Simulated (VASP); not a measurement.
System: Si.

```
Si
1.0
    10.86200    0.00000    0.00000
     0.00000   10.86200    0.00000
     0.00000    0.00000   10.86200
Si
64
Cartesian
  0.0000 0.0000 0.0000
  0.0000 2.7155 2.7155
  2.7155 0.0000 2.7155
  2.7155 2.7155 0.0000
  1.3578 1.3578 1.3578
  1.3578 4.0732 4.0732
  4.0732 1.3578 4.0732
  4.0732 4.0732 1.3578
  0.0000 0.0000 5.4310
  0.0000 2.7155 8.1465
  2.7155 0.0000 8.1465
  2.7155 2.7155 5.4310
  1.3578 1.3578 6.7888
  1.3578 4.0732 9.5043
  4.0732 1.3578 9.5043
  4.0732 4.0732 6.7888
  0.0000 5.4310 0.0000
  0.0000 8.1465 2.7155
  2.7155 5.4310 2.7155
  2.7155 8.1465 0.0000
  1.3578 6.7888 1.3578
  1.3578 9.5043 4.0732
  4.0732 6.7888 4.0732
  4.0732 9.5043 1.3578
  0.0000 5.4310 5.4310
  0.0000 8.1465 8.1465
  2.7155 5.4310 8.1465
  2.7155 8.1465 5.4310
  1.3578 6.7888 6.7888
  1.3578 9.5043 9.5043
  4.0732 6.7888 9.5043
  4.0732 9.5043 6.7888
  5.4310 0.0000 0.0000
  5.4310 2.7155 2.7155
  8.1465 0.0000 2.7155
  8.1465 2.7155 0.0000
  6.7888 1.3578 1.3578
  6.7888 4.0732 4.0732
  9.5043 1.3578 4.0732
  9.5043 4.0732 1.3578
  5.4310 0.0000 5.4310
  5.4310 2.7155 8.1465
  8.1465 0.0000 8.1465
  8.1465 2.7155 5.4310
  6.7888 1.3578 6.7888
  6.7888 4.0732 9.5043
  9.5043 1.3578 9.5043
  9.5043 4.0732 6.7888
  5.4310 5.4310 0.0000
  5.4310 8.1465 2.7155
  8.1465 5.4310 2.7155
  8.1465 8.1465 0.0000
  6.7888 6.7888 1.3578
  6.7888 9.5043 4.0732
  9.5043 6.7888 4.0732
  9.5043 9.5043 1.3578
  5.4310 5.4310 5.4310
  5.4310 8.1465 8.1465
  8.1465 5.4310 8.1465
  8.1465 8.1465 5.4310
  6.7888 6.7888 6.7888
  6.7888 9.5043 9.5043
  9.5043 6.7888 9.5043
  9.5043 9.5043 6.7888
```

Base run:

```yaml
Program: VASP 6.6.1
Functional: PBE
Potentials_or_basis: VASP PAW PBE potentials, release 64 (Si)
Cutoff: 520 eV
k_mesh: 2 × 2 × 2, shifted
Occupations: gaussian, width 0.01 eV
Spin: no spin polarisation
```

Its results: band gap on the k mesh 1.18 eV; pressure 1.9 GPa.

Problem. The run is repeated on the same cell with these changes: functional from PBE to LDA; potentials or basis from VASP PAW PBE potentials, release 64 (Si) to VASP PAW LDA potentials, release 64 (Si). What comes out?

Solution. Band gap on the k mesh 1.08 eV; pressure -1.4 GPa.

A k mesh can miss the band edges.

Of two timed runs behind this (inputs of 64 atoms), the shorter needed 29 s of wall time and the longer 37 s, on one NVIDIA H100 GPU, with one MPI rank of Intel Xeon 8481C. Launch command: `mpirun -np 1 vasp_std > vasp.out`. The hosts were shared with other jobs, which can slow a run.
